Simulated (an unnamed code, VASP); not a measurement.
## NaI in VASP and in the unnamed code

```
Na I
1.0
     4.03474   -0.06560   -0.06560
    -0.06560    4.03474   -0.06560
    -0.06560   -0.06560    4.03474
Na I
1 1
Direct
  0.00000 0.00000 0.00000
  0.50000 0.50000 0.50000
```

Change from the starting cell: epitaxial_111 strain +1.5%.

Alike in both runs: task single point; functional HSE06; k mesh 4 × 4 × 4; no spin polarisation.

```csv
,VASP,unnamed code
version,VASP 6.6.1,unnamed code
potentials or method,"VASP PAW PBE potentials, release 64 (Na_pv, I)","plane waves, PAW"
plane-wave cutoff (eV),520,420
occupations,"gaussian, width 0.01 eV",fixed
valence electrons in the cell,14,26
```

The unnamed code gave:

```
gap on the k mesh at the Fermi level (eV)                     : 3.27
pressure (GPa)                                                : 0.3
traceless stress, the component that is largest in VASP (GPa) : -0.09
```

**Question.** What did VASP give for the same quantities?

**Answer.** gap on the k mesh at the Fermi level (eV): 3.25; pressure (GPa): 0.3; traceless stress, the component that is largest in VASP (GPa): -0.09.

VASP's potentials hold 14 valence electrons a cell and the unnamed code's 26, so a difference there can come from the potentials and not from the codes. The unnamed code's warnings: stress exchange threshold loose, stress scf threshold loose.

Neither program's run includes spin-orbit coupling.

Cost of the runs:

- unnamed code: 34 s of wall time on 4 threads (processor not recorded), started by `dft run input.yaml --threads 4 --pin off --max-ram 3686MiB --backend cpu --events-out ev --progress --plain --runs-dir out`.

Each run was timed once on a shared host, so it is rough. A time includes anything else that the run computed. The unnamed code was a development build.
